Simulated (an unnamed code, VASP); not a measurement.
# Two plane-wave programs on ScSi3

Contents of INCAR:

```
ALGO     = Normal         # electronic algorithm
EDIFF    = 1E-7           # SCF threshold, eV
ENCUT    = 520            # plane-wave cutoff, eV
GGA      = PE             # functional
ISIF     = 2              # what is computed and relaxed
ISMEAR   = 0              # smearing method
LASPH    = T              # aspherical terms in the spheres
LCHARG   = F              # write CHGCAR
LREAL    = F              # projectors in reciprocal space
LWAVE    = F              # write WAVECAR
NBANDS   = 20             # bands
NELM     = 60             # most SCF steps
PREC     = Accurate       # precision mode
SIGMA    = 0.05           # smearing width, eV
```

File KPOINTS:

```
k-points
0
Gamma
  8 8 8
```

POSCAR

```
ScSi3
1.0
    3.9655533451      0.0000000000      0.0000000000
    0.0000000000      3.9655533451      0.0000000000
    0.0000000000      0.0000000000      3.9655533451
Sc Si
1 3
Direct
    0.0000000000      0.0000000000      0.0000000000
    0.0000000000      0.5000000000      0.5000000000
    0.5000000000      0.5000000000      0.0000000000
    0.5504343234      0.0000000000      0.5000000000
```

Input for the unnamed code:

```yaml
crystal:
  lattice:
    - [3.9655533451, 0.0, 0.0]
    - [0.0, 3.9655533451, 0.0]
    - [0.0, 0.0, 3.9655533451]
  atoms:
    - { symbol: Sc, position: [0.0, 0.0, 0.0] }
    - { symbol: Si, position: [0.0, 0.5, 0.5] }
    - { symbol: Si, position: [0.5, 0.5, 0.0] }
    - { symbol: Si, position: [0.5504343234, 0.0, 0.5] }
basis:
  ecutwfc: 420
  ecutrho_ratio: 4
kpoints:
  mp_grid: { grid: [8, 8, 8] }
hamiltonian:
  xc: pbe
scf:
  occupations: { method: gaussian, width: 0.05 }
output:
  forces: true
  stress: true
  eigenvalues: true
```

Alike in both runs: task single point; functional PBE; k mesh 8 × 8 × 8; occupations gaussian, width 0.05 eV; no spin polarisation.

|  | VASP | unnamed code |
| --- | --- | --- |
| version | VASP 6.6.1 | unnamed code |
| potentials or method | VASP PAW PBE potentials, release 64 (Sc_sv, Si), cutoff 520 eV | scalar-relativistic, plane waves, PAW |
| valence electrons in the cell | 23 | 23 |

The unnamed code gave:

| Quantity | Value |
| --- | --- |
| gap on the k mesh at the Fermi level (eV) | none |
| pressure (GPa) | 1.0 |
| traceless stress, the component that is largest in VASP (GPa) | 0.60 |
| rms of the force components (eV/Å) | 0.444 |

Question: Which values does VASP return?

Answer: gap on the k mesh at the Fermi level (eV): none; pressure (GPa): 1.1; traceless stress, the component that is largest in VASP (GPa): 0.61; rms of the force components (eV/Å): 0.446.

Atom by atom the forces differ by 0.003 eV/Å (rms over components). A gap of «none» marks a metal or a gap that the smearing closes.

Time and hardware:

|  | unnamed code | VASP |
| --- | --- | --- |
| wall time | 7.5 s | not given |
| run on | 2 threads | 1 core |
| processor | Arm Neoverse V1 | AMD EPYC 7R13 (Zen 3) |
| launch command | `dft run input.yaml --threads 2 --pin off --max-ram 2662MiB --backend cpu --events-out ev --progress --plain --runs-dir out` | `mpirun -np 1 vasp_std > vasp.out` |

Each run was timed once on a host shared with other jobs, which can slow it. A time includes anything else that the run computed. The unnamed code was a development build. These times show the scale of the cost.
